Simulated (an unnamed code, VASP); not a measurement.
NaFe2P2: VASP beside the unnamed code

```
Fe P Na
1.0
     1.82219    3.15613    0.00000
    -1.82219    3.15613    0.00000
     0.00000    0.00000    6.92056
Fe P Na
2 2 1
Direct
  0.33333 0.33333 0.62046
  0.66667 0.66667 0.37954
  0.33333 0.33333 0.29393
  0.66667 0.66667 0.70607
  0.00000 0.00000 0.00000
```

Alike in both runs: functional r2SCAN; k mesh 5 × 5 × 3; occupations fermi-dirac, width 0.1472 eV; no spin polarisation; Hubbard terms Fe d U = 4.0 eV.

The unnamed code relaxed the structure, and its values are those at the end. VASP's run is a single point on that final structure, the one shown.

|  | VASP | unnamed code |
| --- | --- | --- |
| version | VASP 6.6.1 | unnamed code |
| potentials or method | VASP PAW PBE potentials, release 64 (Fe, P, Na_pv) | PAW plane waves |
| plane-wave cutoff (eV) | 520 | 500 |
| valence electrons in the cell | 33 | 51 |

The unnamed code gave:

```
gap on the k mesh at the Fermi level (eV) : none
pressure (GPa)                            : 0.0
rms of the force components (eV/Å)        : 0.000
```

Q: Which values does VASP return?

A: gap on the k mesh at the Fermi level (eV): none; pressure (GPa): -1.6; rms of the force components (eV/Å): 0.113.

VASP's potentials were made for PBE, not for r2SCAN. The programs project onto different local orbitals, so the same U acts differently, and such runs can settle in different states. A gap of «none» marks a metal or a gap that the smearing closes. VASP's potentials hold 33 valence electrons a cell and the unnamed code's 51, so a difference there can come from the potentials and not from the codes. The unnamed code's warnings: filled band counts differ across k points, structure snapped to symmetry.

The k mesh is coarse, so the values compare programs but aren't converged.

Cost of the runs:

|  | VASP | unnamed code |
| --- | --- | --- |
| wall time | not given | 53 s |
| run on | 1 core | 1 thread |
| processor | virtual AMD Turin | Intel Xeon Platinum 8559C (Emerald Rapids) |
| launch command | `mpirun -np 1 vasp_std > vasp.out` | `dft run input.yaml --threads 1 --pin off --max-ram 2560MiB --backend cpu --events-out ev --progress --plain --runs-dir out` |

Each time is that of a single run on a shared host, so it is rough. The unnamed code's time covers its whole relaxation, of 10 steps. The unnamed code was a development build.
